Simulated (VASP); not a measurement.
# Co3SbS4 (I-42m) in VASP: relaxation of cell and atoms with r2SCAN

Aim: the relaxation of cell and atoms of Co3SbS4 with r2SCAN.

Everything below comes from runs of VASP 6.6.1. Logs are shortened: lines on timing, memory, paths and dates and some standing lists are left out, and cuts for length are marked.

### 1 The cell of the first run

The structure is tetragonal, space group I-42m (No. 121). The conventional cell has a = 5.334 Å, b = 5.334 Å, c = 10.653 Å, α = 90.00°, β = 90.00°, γ = 90.00°. Co (site symmetry -42m) has 4 S at 2.32 Å within 3.1 Å. Co (site symmetry -4) has 4 S at 2.27 Å within 3.0 Å. Sb (site symmetry -42m) has 4 S at 2.38 Å within 3.1 Å. S (site symmetry m) has 3 Co at 2.27 to 2.32 Å and 1 Sb at 2.38 Å within 3.0 Å.

### 2 Relaxation of cell and atoms, r2SCAN

Contents of POSCAR:

```
Co3SbS4
1.0
    0.0000000000      5.3343713200      0.0000000000
    5.3343713200      0.0000000000      0.0000000000
    2.6671856600      2.6671856600     -5.3264473200
Co Sb S
3 1 4
Direct
    0.5000000000      0.5000000000      0.0000000000
    0.7500000000      0.2500000000      0.5000000000
    0.2500000000      0.7500000000      0.5000000000
    0.0000000000      0.0000000000      0.0000000000
    0.3870000000      0.3870000000      0.7360000000
    0.6130000000      0.1230000000      0.2640000000
    0.8770000000      0.8770000000      0.7360000000
    0.1230000000      0.6130000000      0.2640000000
```

Contents of INCAR.step1:

```
ALGO = Normal ; EDIFF = 1E-4
ENCUT = 600 ; GGA = PE
ISMEAR = 1 ; LASPH = T
LCHARG = F ; LREAL = F
LWAVE = T ; NELM = 100
PREC = Accurate ; SIGMA = 0.1363
```

Contents of INCAR.step2:

```
ALGO = Normal ; EDIFF = 1E-6
EDIFFG = -0.01 ; ENCUT = 600
IBRION = 2 ; ISIF = 3
ISMEAR = 1 ; ISTART = 1
LASPH = T ; LCHARG = F
LMIXTAU = T ; LREAL = F
LWAVE = F ; METAGGA = R2SCAN
NELM = 100 ; NSW = 60
PREC = Accurate ; SIGMA = 0.1363
```

Contents of KPOINTS:

```
k-points
0
Gamma
  4 4 4
```

Potentials or basis: VASP PAW PBE potentials, release 64 (Co, Sb, S).

Command:

```console
$ cat potpaw_PBE.64/Co/POTCAR potpaw_PBE.64/Sb/POTCAR potpaw_PBE.64/S/POTCAR > POTCAR
$ cp INCAR.step1 INCAR
$ mpirun -np 1 vasp_std > vasp.out
$ cp INCAR.step2 INCAR
$ mpirun -np 1 vasp_std > vasp.out
```

OUTCAR:

```text
EDIFF = 1E-6
   EDIFFG = -0.01
   ENCUT = 600
   IBRION = 2
   ISIF = 3
   ISMEAR = 1
   ISTART = 1
   LASPH = T
   LREAL = F
   METAGGA = R2SCAN
   NELM = 100
   NSW = 60
   PREC = Accurate

 ion  position               nearest neighbor table
   1  0.500  0.500  0.000-   5 2.32   6 2.32   7 2.32   8 2.32
   2  0.750  0.250  0.500-   5 2.27   6 2.27   7 2.27   8 2.27
   3  0.250  0.750  0.500-   5 2.27   6 2.27   7 2.27   8 2.27
   4  0.000  0.000  0.000-   5 2.38   6 2.38   7 2.38   8 2.38
   5  0.387  0.387  0.736-   2 2.27   3 2.27   1 2.32   4 2.38
   6  0.613  0.123  0.264-   2 2.27   3 2.27   1 2.32   4 2.38
   7  0.877  0.877  0.736-   2 2.27   3 2.27   1 2.32   4 2.38
   8  0.123  0.613  0.264-   2 2.27   3 2.27   1 2.32   4 2.38

  LATTYP: Found a body centered tetragonal cell.
 ALAT       =     5.3343713200
 C/A-ratio  =     1.9970290782

  Lattice vectors:

 A1 = (  -2.6671856600,   2.6671856600,   5.3264473200)
 A2 = (   2.6671856600,  -2.6671856600,   5.3264473200)
 A3 = (   2.6671856600,   2.6671856600,  -5.3264473200)

Analysis of symmetry for initial positions (statically):
=====================================================================
 Subroutine PRICEL returns:
 Original cell was already a primitive cell.

 Routine SETGRP: Setting up the symmetry group for a
 body centered tetragonal supercell.

 Subroutine GETGRP returns: Found  8 space group operations
 (whereof  8 operations were pure point group operations)
 out of a pool of 16 trial point group operations.

The static configuration has the point symmetry D_2d.

Analysis of symmetry for dynamics (positions and initial velocities):
=====================================================================
 Subroutine PRICEL returns:
 Original cell was already a primitive cell.

 Routine SETGRP: Setting up the symmetry group for a
 body centered tetragonal supercell.

 Subroutine GETGRP returns: Found  8 space group operations
 (whereof  8 operations were pure point group operations)
 out of a pool of 16 trial point group operations.

The dynamic configuration has the point symmetry D_2d.

 Subroutine INISYM returns: Found  8 space group operations
 (whereof  8 operations are pure point group operations),
 and found     1 'primitive' translations

----------------------------------------------------------------------------------------

                                     Primitive cell

  volume of cell :     151.5668

  direct lattice vectors                    reciprocal lattice vectors
     0.000000000  5.334371320  0.000000000     0.000000000  0.187463515  0.093871200
     5.334371320  0.000000000  0.000000000     0.187463515  0.000000000  0.093871200
     2.667185660  2.667185660 -5.326447320     0.000000000  0.000000000 -0.187742399

  length of vectors
     5.334371320  5.334371320  6.526775601     0.209652979  0.209652979  0.187742399

  position of ions in fractional coordinates (direct lattice)
     0.500000000  0.500000000  0.000000000
     0.750000000  0.250000000  0.500000000
     0.250000000  0.750000000  0.500000000
     0.000000000  0.000000000  0.000000000
     0.387000000  0.387000000  0.736000000
     0.613000000  0.123000000  0.264000000
     0.877000000  0.877000000  0.736000000
     0.123000000  0.613000000  0.264000000

  ion indices of the primitive-cell ions
   primitive index   ion index
                 1           1
                 2           2
                 3           3
                 4           4
                 5           5
                 6           6
                 7           7
                 8           8

----------------------------------------------------------------------------------------

 KPOINTS: k-points

Automatic generation of k-mesh.
 Grid dimensions read from file:
 generate k-points for:    4    4    4

 Generating k-lattice:

  Cartesian coordinates                     Fractional coordinates (reciprocal lattice)
     0.000000000  0.046865879  0.023467800     0.250000000  0.000000000  0.000000000
     0.046865879  0.000000000  0.023467800     0.000000000  0.250000000  0.000000000
     0.000000000  0.000000000 -0.046935600     0.000000000  0.000000000  0.250000000

  Length of vectors
     0.052413245  0.052413245  0.046935600

  Shift w.r.t. Gamma in fractional coordinates (k-lattice)
     0.000000000  0.000000000  0.000000000

 Subroutine IBZKPT returns following result:
 ===========================================

 Found     13 irreducible k-points:

 Following reciprocal coordinates:
            Coordinates               Weight
  0.000000  0.000000  0.000000      1.000000
  0.250000  0.000000  0.000000      8.000000
  0.500000  0.000000  0.000000      4.000000
  0.250000  0.250000  0.000000      8.000000
  0.500000  0.250000 -0.000000     16.000000
 -0.250000  0.250000  0.000000      4.000000
  0.500000  0.500000  0.000000      2.000000
  0.000000  0.000000  0.250000      2.000000
  0.500000  0.000000  0.250000      4.000000
 -0.250000  0.000000  0.250000      8.000000
  0.500000  0.500000  0.250000      2.000000
 -0.250000 -0.250000  0.250000      4.000000
  0.000000  0.000000  0.500000      1.000000
   k-points           NKPTS =     13   k-points in BZ     NKDIM =     13   number of bands    NBANDS=     33
   number of dos      NEDOS =    301   number of ions     NIONS =      8
   total plane-waves  NPLWV = 124416
   dimension x,y,z NGX =    48 NGY =   48 NGZ =   54
   dimension x,y,z NGXF=    96 NGYF=   96 NGZF=  108
   ions per type =               3   1   4
   NGX,Y,Z   is equivalent  to a cutoff of  14.96, 14.96, 13.75 a.u.
   NGXF,Y,Z  is equivalent  to a cutoff of  29.92, 29.92, 27.51 a.u.
 SYSTEM =  unknown system
   PREC   = accura    normal or accurate (medium, high low for compatibility)
   ISTART =      1    job   : 0-new  1-cont  2-samecut
   ICHARG =      0    charge: 1-file 2-atom 10-const
   ISPIN  =      1    spin polarized calculation?
   LNONCOLLINEAR =      F non collinear calculations
   LSORBIT =      F    spin-orbit coupling
   LASPH  =      T    aspherical Exc in radial PAW
   ENCUT  =  600.0 eV  44.10 Ry    6.64 a.u.  10.65 10.65 13.04*2*pi/ulx,y,z
   NELM   =    100;   NELMIN=  2; NELMDL=  0     # of ELM steps
   EDIFF  = 0.1E-05   stopping-criterion for ELM
   LREAL  =      F    real-space projection
   EDIFFG = -.1E-01   stopping-criterion for IOM
   NSW    =     60    number of steps for IOM
   IBRION =      2    ionic relax: 0-MD 1-quasi-New 2-CG
   NFREE  =      1    steps in history (QN), initial steepest desc. (CG)
   ISIF   =      3    stress and relaxation
   ISYM   =      2    0-nonsym 1-usesym 2-fastsym
   POTIM  = 0.5000    time-step for ionic-motion
   TEBEG  =    0.0;   TEEND  =   0.0 temperature during run
   PSTRESS=    0.0 pullay stress
   NELECT =      56.0000    total number of electrons
   NUPDOWN=      -1.0000    fix difference up-down
   EMIN   =  10.00;   EMAX   =-10.00  energy-range for DOS
   EFERMI =   0.00;   METHOD = LEGACY
   ISMEAR =     1;   SIGMA  =   0.14  broadening in eV -4-tet -1-fermi 0-gaus
   EFERMI_NEDOS =   21; number of points for ismear=-14 and -15
   IALGO  =     38    algorithm
   IMIX   =      4    mixing-type and parameters
     AMIX     =   0.40;   BMIX     =  1.00
     AMIX_MAG =   1.60;   BMIX_MAG =  1.00
  volume/ion in A,a.u.               =      18.95       127.85
  Fermi-wavevector in a.u.,A,eV,Ry     =   1.174725  2.219908 18.775745  1.379978
  Thomas-Fermi vector in A             =   2.311117
   LORBIT       =      0    0 simple, 1 ext, 2 COOP (PROOUT), +10 PAW based schemes
   METAGGA = R2SCAN    functional components
   LHFCALC =     F    Hartree Fock is set to
   AEXX    =    0.0000 exact exchange contribution
   IVDW    =     0    specifies the selected vdW correction
   LEPSILON=     F    determine dielectric tensor
   LRPA    =     F    only Hartree local field effects (RPA)
 conjugate gradient relaxation of ions
 non-spin polarized calculation
 Methfessel and Paxton  Order N= 1 SIGMA  =   0.14
  energy-cutoff  :      600.00
  volume of cell :      151.57
 maximum number of plane-waves:      5098
 NGX is ok and might be reduce to    48
   NGX = 21   NGY = 21   NGZ = 27

--------------------------------------- Ionic step        1  -------------------------------------------

 number of electron      56.0000008 magnetization

 Free energy of the ion-electron system (eV)
  ---------------------------------------------------
  ext. energy  EPLUGINS =         0.00000000
  ---------------------------------------------------
  free energy    TOTEN  =       -96.63776429 eV

  energy without entropy =      -96.63695031  energy(sigma->0) =      -96.63749296

------------------------ aborting loop because EDIFF is reached ----------------------------------------

  FORCE on cell =-STRESS in cart. coord.  units (eV):
  Direction    XX          YY          ZZ          XY          YZ          ZX
  --------------------------------------------------------------------------------------
  -------------------------------------------------------------------------------------
  Total       -5.5409072     -5.5409072     -4.9135050      0.0000000      0.0000000      0.0000000
  in kB      -58.5716332    -58.5716332    -51.9395118      0.0000000      0.0000000      0.0000000
  external PRESSURE =     -56.3609261 kB  Pullay stress =       0.0000000 kB
[... 107 lines left out ...]
  FREE ENERGIE OF THE ION-ELECTRON SYSTEM (eV)
  ---------------------------------------------------
  free  energy   TOTEN  =       -97.9723278503 eV

  energy  without entropy=      -97.9707908049  energy(sigma->0) =      -97.97181550

[... ionic steps 4 to 17 ...]

--------------------------------------- Ionic step       18  -------------------------------------------

 number of electron      55.9999995 magnetization

------------------------ aborting loop because EDIFF is reached ----------------------------------------

  FORCE on cell =-STRESS in cart. coord.  units (eV):
  Direction    XX          YY          ZZ          XY          YZ          ZX
  --------------------------------------------------------------------------------------
  -------------------------------------------------------------------------------------
  Total        0.0932619      0.0932619      0.0484965      0.0000000      0.0000000      0.0000000
  in kB        1.0751763      1.0751763      0.5590951      0.0000000      0.0000000      0.0000000
  external PRESSURE =       0.9031492 kB  Pullay stress =       0.0000000 kB
[... 69 lines left out ...]
  energy  without entropy=      -98.3179467079  energy(sigma->0) =      -98.32402026

--------------------------------------- Ionic step       20  -------------------------------------------

 number of electron      55.9999995 magnetization

 Free energy of the ion-electron system (eV)
  ---------------------------------------------------
  ext. energy  EPLUGINS =         0.00000000
  ---------------------------------------------------
  free energy    TOTEN  =       -98.32718055 eV

  energy without entropy =      -98.31800218  energy(sigma->0) =      -98.32412109

 E-fermi :   7.2553     XC(G=0): -11.1803

 val. band max:        7.2487128029   @ k =   0.5000   0.5000   0.0000
 cond. band min:       7.2821327881   @ k =   0.0000   0.0000   0.0000
 fundamental gap:      0.0334199852
 Fermi energy:         7.2552582466

 k-point     1 :       0.0000    0.0000    0.0000
  band No.  band energies     occupation
      1      -9.0449      2.00000
      2      -7.1176      2.00000
      3      -7.1152      2.00000
      4      -7.1152      2.00000
      5      -2.7475      2.00000
      6       0.2344      2.00000
[... 492 lines left out ...]
  FREE ENERGIE OF THE ION-ELECTRON SYSTEM (eV)
  ---------------------------------------------------
  free  energy   TOTEN  =       -98.3271805452 eV

  energy  without entropy=      -98.3180021838  energy(sigma->0) =      -98.32412109

 reached required accuracy - stopping structural energy minimisation
```

Run time: 1.8 h. Hardware: 1 thread of Intel Xeon Platinum 8375C at 2.90GHz (Ice Lake), shared host; peak memory 0.43 GiB.

Results:

| Property | Result |
| --- | --- |
| Free energy | -98.3272 eV |
| Relaxed volume | 17.38 Å³/atom |
| Relaxed cell | a = 5.275 Å, b = 5.275 Å, c = 6.236 Å, α = 64.98°, β = 64.98°, γ = 90.00° |
| Space group after relaxing (to 0.05 Å) | I-42m (No. 121) |
| Energy gained by relaxing | 211.2 meV/atom |
| Ionic steps | 20 |
| Pressure after relaxing | 0.0 GPa |
| Largest force after relaxing | 0.010 eV/Å |
| Band gap on the k mesh | zero (band 28 reaches 7.41 eV, above the bottom of band 29 at 7.15 eV) |

Forces on the atoms (eV/Å):
```
Co   0.000  0.000  0.000
Co   0.000  0.000  0.000
Co   0.000  0.000  0.000
Sb   0.000  0.000  0.000
S   -0.007 -0.007  0.000
S   -0.007  0.007  0.000
S    0.007  0.007  0.000
S    0.007 -0.007  0.000
```

Step by step:
| step | energy change (eV) | largest force (eV/Å) | pressure (GPa) | volume (Å³) |
| --- | --- | --- | --- | --- |
| 1 | 0.0000 | 2.5049 | -5.64 | 151.57 |
| 2 | -1.2027 | 1.5082 | 1.08 | 137.41 |
| 3 | -1.3346 | 0.9443 | 6.57 | 130.82 |
| 4 | -1.6660 | 0.0796 | 0.39 | 138.63 |
| 5 | -1.6661 | 0.0612 | 0.53 | 138.45 |
| 6 | -1.6734 | 0.0171 | -0.20 | 139.40 |
| 7 | -1.6741 | 0.0527 | -0.55 | 139.85 |
| 8 | -1.6796 | 0.0836 | -0.18 | 139.30 |
| 9 | -1.6818 | 0.1148 | 0.18 | 138.76 |
| 10 | -1.6854 | 0.0829 | 0.02 | 139.02 |
| 11 | -1.6881 | 0.0158 | -0.53 | 139.75 |
| 12 | -1.6885 | 0.0206 | -0.39 | 139.57 |
| 13 | -1.6886 | 0.0316 | 0.41 | 138.46 |
| 14 | -1.6894 | 0.0124 | 0.01 | 139.00 |
| 15 | -1.6894 | 0.0125 | -0.02 | 138.99 |
| 16 | -1.6892 | 0.0215 | 0.23 | 138.72 |
| 17 | -1.6894 | 0.0135 | 0.04 | 138.96 |
| 18 | -1.6894 | 0.0138 | 0.09 | 138.97 |
| 19 | -1.6893 | 0.0022 | -0.18 | 139.26 |
| 20 | -1.6894 | 0.0098 | -0.02 | 139.05 |

Final structure:
```xyz
8
Lattice="0.0000 5.2750 0.0000 5.2750 0.0000 0.0000 2.6375 2.6375 -4.9973" Properties=species:S:1:pos:R:3 pbc="T T T"
Co    2.6375    2.6375    0.0000
Co    2.6375    5.2750   -2.4987
Co    5.2750    2.6375   -2.4987
Sb    0.0000    0.0000    0.0000
S     4.1648    4.1648   -3.5419
S     1.5273    3.7477   -1.4554
S     6.3852    6.3852   -3.5419
S     3.7477    1.5273   -1.4554
```

Caveat: the PAW data sets were made with another functional, which shifts forces and pressure a little; spin-orbit coupling is left out, which moves the levels of the heavy elements; the run has no spin polarisation. Spin polarisation is off, so any magnetic state and its effect on volume and gap are missing.
